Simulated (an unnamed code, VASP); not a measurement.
**Two plane-wave programs on BaNaMg6**

The input INCAR:

```
PREC     = Accurate       # precision mode
ENCUT    = 520            # plane-wave cutoff, eV
EDIFF    = 1E-6           # SCF threshold, eV
ISMEAR   = -1             # smearing method
SIGMA    = 0.05           # smearing width, eV
LREAL    = False          # projectors in reciprocal space
LASPH    = True           # aspherical terms in the spheres
NELM     = 80             # most SCF steps
ALGO     = Fast           # electronic algorithm
ISIF     = 2              # what is computed and relaxed
LWAVE    = False          # write WAVECAR
LCHARG   = False          # write CHGCAR
GGA      = PE             # functional
NBANDS   = 24             # bands
```

File KPOINTS:

```
Automatic mesh
0
Gamma
  5 5 5
```

The input POSCAR:

```
BaNaMg6
1.0
    5.3500002531      0.0000000000      0.0000000000
    0.0000000000      3.3181359822      6.3917755175
    0.0000000000     -3.3181359822      6.3917755175
Ba Mg Na
1 6 1
Direct
    0.5000000000      0.6777020000      0.6777020000
    0.0000000000      0.8491800000      0.8491800000
    0.0000000000      0.3324470000      0.3324470000
    0.0000000000      0.3033160000      0.8197440000
    0.0000000000      0.8197440000      0.3033160000
    0.5000000000      0.1710630000      0.6778290000
    0.5000000000      0.6778290000      0.1710630000
    0.5000000000      0.1687150000      0.1687150000
```

Contents of input.yaml:

```yaml
crystal:
  lattice:
    - [5.3500002531, 0.0, 0.0]
    - [0.0, 3.3181359822, 6.3917755175]
    - [0.0, -3.3181359822, 6.3917755175]
  atoms:
    - { symbol: Ba, position: [0.5, 0.677702, 0.677702] }
    - { symbol: Mg, position: [0.0, 0.84918, 0.84918] }
    - { symbol: Mg, position: [0.0, 0.332447, 0.332447] }
    - { symbol: Mg, position: [0.0, 0.303316, 0.819744] }
    - { symbol: Mg, position: [0.0, 0.819744, 0.303316] }
    - { symbol: Mg, position: [0.5, 0.171063, 0.677829] }
    - { symbol: Mg, position: [0.5, 0.677829, 0.171063] }
    - { symbol: Na, position: [0.5, 0.168715, 0.168715] }
hamiltonian:
  xc: pbe
  pseudopotentials: { kind: paw }
kpoints:
  mp_grid: { grid: [5, 5, 5] }
scf:
  occupations: { method: fermi_dirac, width: 0.05 }
output:
  forces: true
  stress: true
  eigenvalues: true
```

Alike in both runs: task single point; functional PBE; k mesh 5 × 5 × 5; occupations fermi-dirac, width 0.05 eV; no spin polarisation.

|  | VASP | unnamed code |
| --- | --- | --- |
| version | VASP 6.6.1 | unnamed code |
| potentials or method | VASP PAW PBE potentials, release 64 (Ba_sv, Mg, Na_pv) | unnamed-code PAW |
| plane-wave cutoff (eV) | 520 | 420 |
| valence electrons in the cell | 29 | 79 |

VASP gave:

| Quantity | Value |
| --- | --- |
| gap on the k mesh at the Fermi level (eV) | none |
| pressure (GPa) | 0.5 |
| traceless stress, the component that is largest in VASP (GPa) | 0.06 |
| rms of the force components (eV/Å) | 0.033 |

Task: Estimate the unnamed code's values.

Result: gap on the k mesh at the Fermi level (eV): none; pressure (GPa): 0.5; traceless stress, the component that is largest in VASP (GPa): 0.06; rms of the force components (eV/Å): 0.031.

Atom by atom the forces differ by 0.004 eV/Å (rms over components). A gap of «none» marks a metal or a gap that the smearing closes. The functional is the same, so the differences come from potentials, cutoffs and numerics. VASP's potentials hold 29 valence electrons a cell and the unnamed code's 79, so a difference there can come from the potentials and not from the codes.

Neither program's run includes spin-orbit coupling.

Time and hardware:

- unnamed code: 6.4 s of wall time on 4 threads of an Arm Neoverse V1, started by `dft run input.yaml --threads 4 --pin off --max-ram 10240MiB --backend cpu --events-out ev --progress --plain --runs-dir out`.

Each run was timed once on a host shared with other jobs, which can slow it. A run may also have computed things that aren't shown. The unnamed code was a development build. These times show the scale of the cost.
